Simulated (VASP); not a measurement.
Wanted: the native input for a VASP 6.6.1 run.

| Item | Value |
| --- | --- |
| Task | single point |
| Functional | r2SCAN |
| Potentials or basis | VASP PAW PBE potentials, release 64 (Pd) |
| Cutoff | 550 eV |
| k mesh | 11 × 11 × 6 |
| Occupations | fermi-dirac, width 0.1 eV |
| Spin | no spin polarisation |
| Dipole correction | no |
| Further INCAR settings | ALGO = Normal; EDIFF = 1e-06; NBANDS = 17 |

Crystal: Pd.

```
Pd
1.0
     2.75475    0.00000    0.00000
    -1.37737    2.38568    0.00000
     0.00000    0.00000    4.57607
Pd
2
Direct
  0.33333 0.66667 0.25000
  0.66667 0.33333 0.75000
```

This isn't the form of Pd at room conditions, which is fcc.

The input as run:

POSCAR

```
Pd
1.0
    2.7547469917      0.0000000000      0.0000000000
   -1.3773734958      2.3856808758      0.0000000000
    0.0000000000      0.0000000000      4.5760650687
Pd
2
Direct
    0.3333333333      0.6666666667      0.2500000000
    0.6666666667      0.3333333333      0.7500000000
```

INCAR.step1

```
PREC = Accurate
ENCUT = 550
ISMEAR = -1
SIGMA = 0.1
LREAL = F
LASPH = T
NELM = 120
NBANDS = 17
GGA = PE
ALGO = Normal
EDIFF = 1E-5
LWAVE = T
LCHARG = F
GGA_COMPAT = F
```

INCAR.step2

```
PREC = Accurate
ENCUT = 550
EDIFF = 1E-6
ISMEAR = -1
SIGMA = 0.1
LREAL = F
LASPH = T
NELM = 120
ALGO = Normal
ISIF = 2
LWAVE = F
LCHARG = F
METAGGA = R2SCAN
LMIXTAU = T
NBANDS = 17
ISTART = 1
GGA_COMPAT = F
```

KPOINTS

```
regular mesh
0
Gamma
  11 11 6
```

Potentials or basis: VASP PAW PBE potentials, release 64 (Pd).

The run is started by

```bash
$ cat potpaw_PBE.64/Pd/POTCAR > POTCAR
$ cp INCAR.step1 INCAR
$ mpirun -np 1 vasp_std > vasp.out
$ cp INCAR.step2 INCAR
$ mpirun -np 1 vasp_std > vasp.out
```

Results of the run:

```json
{
 "Pressure": "0.5 GPa",
 "Band gap on the k mesh": "zero (bands 10 and 11 overlap by 0.88 eV)"
}
```

Caveat: the PAW data sets were made with another functional, which shifts forces and pressure a little.

It took 52 s on 1 thread of Intel Xeon 8481C, on a shared host, peak memory 0.18 GiB.
